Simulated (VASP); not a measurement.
# CdGa2O2 (I4mm) in VASP: single point with PBE

Aim: the single point of CdGa2O2 with PBE.

All numbers are computed with VASP 6.6.1; they aren't measurements. Logs are shortened: lines on timing, memory, paths and dates and some standing lists are left out, and cuts for length are marked.

## (1) The cell of the first run

The structure is tetragonal, space group I4mm (No. 107). The conventional cell has a = 4.859 Å, b = 4.859 Å, c = 6.976 Å, α = 90.00°, β = 90.00°, γ = 90.00°. Cd (site symmetry 4mm) has 10 O at 2.65 to 3.54 Å and 8 Ga at 2.88 to 3.11 Å within 3.6 Å. Ga (site symmetry 2mm) has 6 O at 2.53 to 3.23 Å and 4 Cd at 2.88 to 3.11 Å within 3.3 Å. O (site symmetry 4mm) has 1 O at 1.43 Å within 1.9 Å. O (site symmetry 4mm) has 1 O at 1.43 Å within 1.9 Å.

The cell was generated, and may not be a known phase.

## (2) Single point, PBE

Contents of INCAR:

```
SYSTEM = CdGa2O2
ALGO = Normal ; EDIFF = 1E-6
ENCUT = 600 ; GGA = PE
GGA_COMPAT = .FALSE. ; ISIF = 2
ISMEAR = 0 ; LASPH = .TRUE.
LCHARG = .FALSE. ; LREAL = .FALSE.
LWAVE = .FALSE. ; NBANDS = 33
NELM = 120 ; PREC = Accurate
SIGMA = 0.15
```

Contents of KPOINTS:

```
k-points
0
G
  4 4 4
  0 0 0
```

Contents of POSCAR:

```
CdGa2O2
1.0
   -2.4293503889      2.4293503889      3.4879567097
    2.4293503889     -2.4293503889      3.4879567097
    2.4293503889      2.4293503889     -3.4879567097
Cd Ga O
1 2 2
Direct
    0.3828570031      0.3828570031      0.0000000000
    0.6621075376      0.1621075376      0.5000000000
    0.1621075376      0.6621075376      0.5000000000
    0.7622635305      0.7622635305      0.0000000000
    0.9671040512      0.9671040512      0.0000000000
```

Potentials or basis: VASP PAW PBE potentials, release 64 (Cd, Ga_d, O).

The run is started by

```
cat potpaw_PBE.64/Cd/POTCAR potpaw_PBE.64/Ga_d/POTCAR potpaw_PBE.64/O/POTCAR > POTCAR
mpirun -np 1 vasp_std > vasp.out
```

OUTCAR:

```text
SYSTEM = CdGa2O2
   EDIFF = 1E-6
   ENCUT = 600
   GGA = PE
   ISIF = 2
   ISMEAR = 0
   LASPH = .TRUE.
   LREAL = .FALSE.
   NELM = 120
   PREC = Accurate

 ion  position               nearest neighbor table
   1  0.383  0.383  0.000-   4 2.65   3 2.88   2 2.88   3 2.88   2 2.88   2 3.11   3 3.11   2 3.11
                             3 3.11
   2  0.662  0.162  0.500-   1 2.88   1 2.88   1 3.11   1 3.11
   3  0.162  0.662  0.500-   1 2.88   1 2.88   1 3.11   1 3.11
   4  0.762  0.762  0.000-   5 1.43   1 2.65
   5  0.967  0.967  0.000-   4 1.43

  LATTYP: Found a body centered tetragonal cell.
 ALAT       =     4.8587007778
 C/A-ratio  =     1.4357569520

  Lattice vectors:

 A1 = (  -2.4293503889,   2.4293503889,   3.4879567097)
 A2 = (   2.4293503889,  -2.4293503889,   3.4879567097)
 A3 = (   2.4293503889,   2.4293503889,  -3.4879567097)

Analysis of symmetry for initial positions (statically):
=====================================================================
 Subroutine PRICEL returns:
 Original cell was already a primitive cell.

 Routine SETGRP: Setting up the symmetry group for a
 body centered tetragonal supercell.

 Subroutine GETGRP returns: Found  8 space group operations
 (whereof  8 operations were pure point group operations)
 out of a pool of 16 trial point group operations.

The static configuration has the point symmetry C_4v.

Analysis of symmetry for dynamics (positions and initial velocities):
=====================================================================
 Subroutine PRICEL returns:
 Original cell was already a primitive cell.

 Routine SETGRP: Setting up the symmetry group for a
 body centered tetragonal supercell.

 Subroutine GETGRP returns: Found  8 space group operations
 (whereof  8 operations were pure point group operations)
 out of a pool of 16 trial point group operations.

The dynamic configuration has the point symmetry C_4v.

 Subroutine INISYM returns: Found  8 space group operations
 (whereof  8 operations are pure point group operations),
 and found     1 'primitive' translations

----------------------------------------------------------------------------------------

                                     Primitive cell

  volume of cell :      82.3401

  direct lattice vectors                    reciprocal lattice vectors
    -2.429350389  2.429350389  3.487956710     0.000000000  0.205816338  0.143350403
     2.429350389 -2.429350389  3.487956710     0.205816338  0.000000000  0.143350403
     2.429350389  2.429350389 -3.487956710     0.205816338  0.205816338  0.000000000

  length of vectors
     4.895848101  4.895848101  4.895848101     0.250818067  0.250818067  0.291068256

  position of ions in fractional coordinates (direct lattice)
     0.382857003  0.382857003  0.000000000
     0.662107538  0.162107538  0.500000000
     0.162107538  0.662107538  0.500000000
     0.762263531  0.762263531  0.000000000
     0.967104051  0.967104051  0.000000000

  ion indices of the primitive-cell ions
   primitive index   ion index
                 1           1
                 2           2
                 3           3
                 4           4
                 5           5

----------------------------------------------------------------------------------------

 KPOINTS: k-points

Automatic generation of k-mesh.
 Grid dimensions read from file:
 generate k-points for:    4    4    4

 Generating k-lattice:

  Cartesian coordinates                     Fractional coordinates (reciprocal lattice)
     0.000000000  0.051454084  0.035837601     0.250000000 -0.000000000  0.000000000
     0.051454084  0.000000000  0.035837601    -0.000000000  0.250000000  0.000000000
     0.051454084  0.051454084  0.000000000     0.000000000  0.000000000  0.250000000

  Length of vectors
     0.062704517  0.062704517  0.072767064

  Shift w.r.t. Gamma in fractional coordinates (k-lattice)
     0.000000000  0.000000000  0.000000000

 Subroutine IBZKPT returns following result:
 ===========================================

 Found     13 irreducible k-points:

 Following reciprocal coordinates:
            Coordinates               Weight
  0.000000  0.000000  0.000000      1.000000
  0.250000  0.000000  0.000000      8.000000
  0.500000  0.000000  0.000000      4.000000
  0.250000  0.250000  0.000000      8.000000
  0.500000  0.250000  0.000000     16.000000
 -0.250000  0.250000  0.000000      4.000000
  0.500000  0.500000  0.000000      2.000000
  0.250000  0.250000  0.250000      2.000000
 -0.250000  0.250000  0.250000      4.000000
  0.500000  0.500000  0.250000      4.000000
 -0.250000  0.500000  0.250000      8.000000
 -0.250000 -0.250000  0.250000      2.000000
  0.500000  0.500000  0.500000      1.000000
   k-points           NKPTS =     13   k-points in BZ     NKDIM =     13   number of bands    NBANDS=     33
   number of dos      NEDOS =    301   number of ions     NIONS =      5
   total plane-waves  NPLWV =  64000
   dimension x,y,z NGX =    40 NGY =   40 NGZ =   40
   dimension x,y,z NGXF=    80 NGYF=   80 NGZF=   80
   ions per type =               1   2   2
   NGX,Y,Z   is equivalent  to a cutoff of  13.58, 13.58, 13.58 a.u.
   NGXF,Y,Z  is equivalent  to a cutoff of  27.17, 27.17, 27.17 a.u.
 SYSTEM =  CdGa2O2
   PREC   = accura    normal or accurate (medium, high low for compatibility)
   ISTART =      0    job   : 0-new  1-cont  2-samecut
   ICHARG =      2    charge: 1-file 2-atom 10-const
   ISPIN  =      1    spin polarized calculation?
   LNONCOLLINEAR =      F non collinear calculations
   LSORBIT =      F    spin-orbit coupling
   LASPH  =      T    aspherical Exc in radial PAW
   ENCUT  =  600.0 eV  44.10 Ry    6.64 a.u.   9.78  9.78  9.78*2*pi/ulx,y,z
   NELM   =    120;   NELMIN=  2; NELMDL= -5     # of ELM steps
   EDIFF  = 0.1E-05   stopping-criterion for ELM
   LREAL  =      F    real-space projection
   EDIFFG = 0.1E-04   stopping-criterion for IOM
   NSW    =      0    number of steps for IOM
   IBRION =     -1    ionic relax: 0-MD 1-quasi-New 2-CG
   NFREE  =      0    steps in history (QN), initial steepest desc. (CG)
   ISIF   =      2    stress and relaxation
   ISYM   =      2    0-nonsym 1-usesym 2-fastsym
   POTIM  = 0.5000    time-step for ionic-motion
   TEBEG  =    0.0;   TEEND  =   0.0 temperature during run
   PSTRESS=    0.0 pullay stress
   NELECT =      50.0000    total number of electrons
   NUPDOWN=      -1.0000    fix difference up-down
   EMIN   =  10.00;   EMAX   =-10.00  energy-range for DOS
   EFERMI =   0.00;   METHOD = LEGACY
   ISMEAR =     0;   SIGMA  =   0.15  broadening in eV -4-tet -1-fermi 0-gaus
   EFERMI_NEDOS =   21; number of points for ismear=-14 and -15
   IALGO  =     38    algorithm
   IMIX   =      4    mixing-type and parameters
     AMIX     =   0.40;   BMIX     =  1.00
     AMIX_MAG =   1.60;   BMIX_MAG =  1.00
  volume/ion in A,a.u.               =      16.47       111.13
  Fermi-wavevector in a.u.,A,eV,Ry     =   1.386312  2.619750 26.148512  1.921861
  Thomas-Fermi vector in A             =   2.510640
   LORBIT       =      0    0 simple, 1 ext, 2 COOP (PROOUT), +10 PAW based schemes
   GGA     = PE    functional components
   LHFCALC =     F    Hartree Fock is set to
   AEXX    =    0.0000 exact exchange contribution
   IVDW    =     0    specifies the selected vdW correction
   LEPSILON=     F    determine dielectric tensor
   LRPA    =     F    only Hartree local field effects (RPA)
 non-spin polarized calculation
 Gauss-broadening in eV      SIGMA  =   0.15
  energy-cutoff  :      600.00
  volume of cell :       82.34
 maximum number of plane-waves:      2762
   NGX = 19   NGY = 19   NGZ = 19

 number of electron      49.9999982 magnetization

 Free energy of the ion-electron system (eV)
  ---------------------------------------------------
  ext. energy  EPLUGINS =         0.00000000
  ---------------------------------------------------
  free energy    TOTEN  =       -16.58178092 eV

  energy without entropy =      -16.56452474  energy(sigma->0) =      -16.57315283

 E-fermi :   3.4224     XC(G=0): -10.5793

 val. band max:        3.4075066727   @ k =   0.2500   0.0000   0.0000
 cond. band min:       3.9259072856   @ k =  -0.2500   0.2500   0.0000
 fundamental gap:      0.5184006129
 Fermi energy:         3.4224098774

 k-point     1 :       0.0000    0.0000    0.0000
  band No.  band energies     occupation
      1     -18.8294      2.00000
      2     -12.0146      2.00000
      3     -11.2780      2.00000
      4     -11.2612      2.00000
      5     -11.2416      2.00000
      6     -11.2416      2.00000
[... 25 lines left out ...]
     32       8.7854      0.00000
     33      10.9517      0.00000

 k-point     2 :       0.2500    0.0000    0.0000
  band No.  band energies     occupation
      1     -18.8154      2.00000
      2     -11.9944      2.00000
      3     -11.2612      2.00000
      4     -11.2454      2.00000
      5     -11.2330      2.00000
      6     -11.2318      2.00000
[... 25 lines left out ...]
     32      10.2550      0.00000
     33      11.0353      0.00000

 k-point     3 :       0.5000    0.0000    0.0000
  band No.  band energies     occupation
      1     -18.8013      2.00000
      2     -11.9673      2.00000
      3     -11.2295      2.00000
      4     -11.2222      2.00000
      5     -11.2220      2.00000
      6     -11.2205      2.00000
[... 25 lines left out ...]
     32      10.6708      0.00000
     33      12.0140      0.00000

 k-point     4 :       0.2500    0.2500    0.0000
  band No.  band energies     occupation
      1     -18.8015      2.00000
      2     -11.9692      2.00000
      3     -11.2554      2.00000
      4     -11.2323      2.00000
      5     -11.2192      2.00000
      6     -11.2152      2.00000
[... 277 lines left out ...]
     32       9.8967      0.00000
     33      12.6475      0.00000

 k-point    12 :      -0.2500   -0.2500    0.2500
  band No.  band energies     occupation
      1     -18.8090      2.00000
      2     -12.0574      2.00000
      3     -11.2743      2.00000
      4     -11.2393      2.00000
      5     -11.2279      2.00000
      6     -11.2279      2.00000
[... 25 lines left out ...]
     32       9.4768      0.00000
     33      11.5120      0.00000

 k-point    13 :       0.5000    0.5000    0.5000
  band No.  band energies     occupation
      1     -18.7915      2.00000
      2     -12.0484      2.00000
      3     -11.2706      2.00000
      4     -11.2494      2.00000
      5     -11.2147      2.00000
      6     -11.2143      2.00000
[... 25 lines left out ...]
     32      10.6293      0.00000
     33      12.5992      0.00000

------------------------ aborting loop because EDIFF is reached ----------------------------------------

  FORCE on cell =-STRESS in cart. coord.  units (eV):
  Direction    XX          YY          ZZ          XY          YZ          ZX
  --------------------------------------------------------------------------------------
  -------------------------------------------------------------------------------------
  Total        0.0062183      0.0062183      0.2259201      0.0000000     -0.0000000      0.0000000
  in kB        0.1209962      0.1209962      4.3959642      0.0000000     -0.0000000      0.0000000
  external PRESSURE =       1.5459855 kB  Pullay stress =       0.0000000 kB

 VOLUME and BASIS-vectors are now :
 -----------------------------------------------------------------------------
  energy-cutoff  :      600.00
  volume of cell :       82.34
      direct lattice vectors                 reciprocal lattice vectors
    -2.429350389  2.429350389  3.487956710     0.000000000  0.205816338  0.143350403
     2.429350389 -2.429350389  3.487956710     0.205816338  0.000000000  0.143350403
     2.429350389  2.429350389 -3.487956710     0.205816338  0.205816338  0.000000000

 POSITION                                       TOTAL-FORCE (eV/Angst)
 -----------------------------------------------------------------------------------
      0.00000      0.00000      2.67078        -0.000000     -0.000000      0.016223
      0.00000      2.42935      1.13085        -0.000000     -0.000000     -0.018400
      2.42935      0.00000      1.13085        -0.000000     -0.000000     -0.018400
      0.00000      0.00000      5.31748         0.000000      0.000000     -0.178669
      0.00000      0.00000      6.74643         0.000000      0.000000      0.199246
 -----------------------------------------------------------------------------------
    total drift:                                0.000001      0.000001     -0.000536

  FREE ENERGIE OF THE ION-ELECTRON SYSTEM (eV)
  ---------------------------------------------------
  free  energy   TOTEN  =       -16.5817809158 eV

  energy  without entropy=      -16.5645247446  energy(sigma->0) =      -16.57315283
```

Wall time 1.7 min (1 thread of Intel Xeon 8481C, shared host); peak memory 0.26 GiB.

Results:

```
Free energy            : -16.5818 eV
Pressure               : 0.2 GPa
Largest force          : 0.199 eV/Å
Band gap on the k mesh : zero (bands 25 and 26 overlap by 2.19 eV)
```

Forces on the atoms (eV/Å):
```
Cd   0.000  0.000  0.016
Ga   0.000  0.000 -0.018
Ga   0.000  0.000 -0.018
O    0.000  0.000 -0.179
O    0.000  0.000  0.199
```

Caveat: the k points lie up to 0.39 Å⁻¹ apart, too coarse for converged energies and pressures of a metal.

The gap in the log of VASP goes by the Fermi energy; the results here count the filled bands.